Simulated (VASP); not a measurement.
Crystal: Pd.

```
Pd
1.0
     0.00000    1.95306    1.95306
     1.95306    0.00000    1.95306
     1.95306    1.95306    0.00000
Pd
1
Direct
  0.00000 0.00000 0.00000
```

```yaml
Program: VASP 6.6.1
Task: relaxation of cell and atoms
Functional: PBEsol
Potentials_or_basis: VASP PAW PBE potentials, release 64 (Pd)
Cutoff: 500 eV
k_mesh: 18 × 18 × 18
Occupations: gaussian, width 0.1 eV
Spin: no spin polarisation
```

At the start: pressure -4.9 GPa; volume 14.90 Å³/atom.

Problem. How do energy, volume and symmetry change on relaxing?

Solution. Over 3 steps the energy falls by 5.9 meV/atom and the volume is 14.53 Å³/atom (-2.5 %); space group Fm-3m (No. 225, to 0.1 Å) before and after.

The path:
```
step  energy change (eV)  largest force (eV/Å)  pressure (GPa)  volume (Å³)
   1              0.0000                0.0000           -4.86        14.90
   2              0.0100                0.0000            9.24        13.95
   3             -0.0059                0.0000           -0.05        14.53
```

Final structure:
```xyz
1
Lattice="0.0000 1.9367 1.9367 1.9367 0.0000 1.9367 1.9367 1.9367 0.0000" Properties=species:S:1:pos:R:3 pbc="T T T"
Pd    0.0000    0.0000    0.0000
```

Caveat: the PAW data sets were made with another functional, which shifts forces and pressure a little.

The PBEsol cell relaxation behind this took 94 s of wall time on one MPI rank of Intel Xeon 8481C. The command was `mpirun -np 1 vasp_std > vasp.out`. The host was shared, so the time is rough.
